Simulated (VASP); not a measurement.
GaH3, 4 atoms in the cell. It takes space group Pm-3m (No. 221, cubic). The conventional cell has a = 3.023 Å, b = 3.023 Å, c = 3.023 Å, α = 90.00°, β = 90.00°, γ = 90.00°. Ga (site symmetry m-3m) has 12 H at 2.14 Å within 2.8 Å. H (site symmetry 4/mmm) has 4 Ga at 2.14 Å and 8 H at 2.14 Å within 2.8 Å. 

- Program: VASP 6.6.1
- Task: relaxation of cell and atoms
- Functional: PBE
- Potentials or basis: VASP PAW PBE potentials, release 64 (Ga_d, H)
- Cutoff: 600 eV
- k mesh: 16 × 16 × 16
- Occupations: gaussian, width 0.1 eV
- Spin: no spin polarisation
- Dipole correction: no
- Further INCAR settings: ALGO = Normal; EDIFF = 1e-07; IBRION = 2; EDIFFG = -0.01; NSW = 100; ISIF = 3

Potentials or basis: VASP PAW PBE potentials, release 64 (Ga_d, H).

Launch:

```sh
$ cat potpaw_PBE.64/Ga_d/POTCAR potpaw_PBE.64/H/POTCAR > POTCAR
$ mpirun -np 1 vasp_std > vasp.out
```

Hardware: 1 thread of AMD EPYC 7R43 64-Core Processor (Zen 3) (shared host).

Question: How long does it take, and how much memory?

Answer: Wall time 71 s on 1 thread of AMD EPYC 7R43 64-Core Processor (Zen 3), with other jobs on the host, peak memory 0.16 GiB. Counts: scf iterations 18, k points 165, ion steps 2.
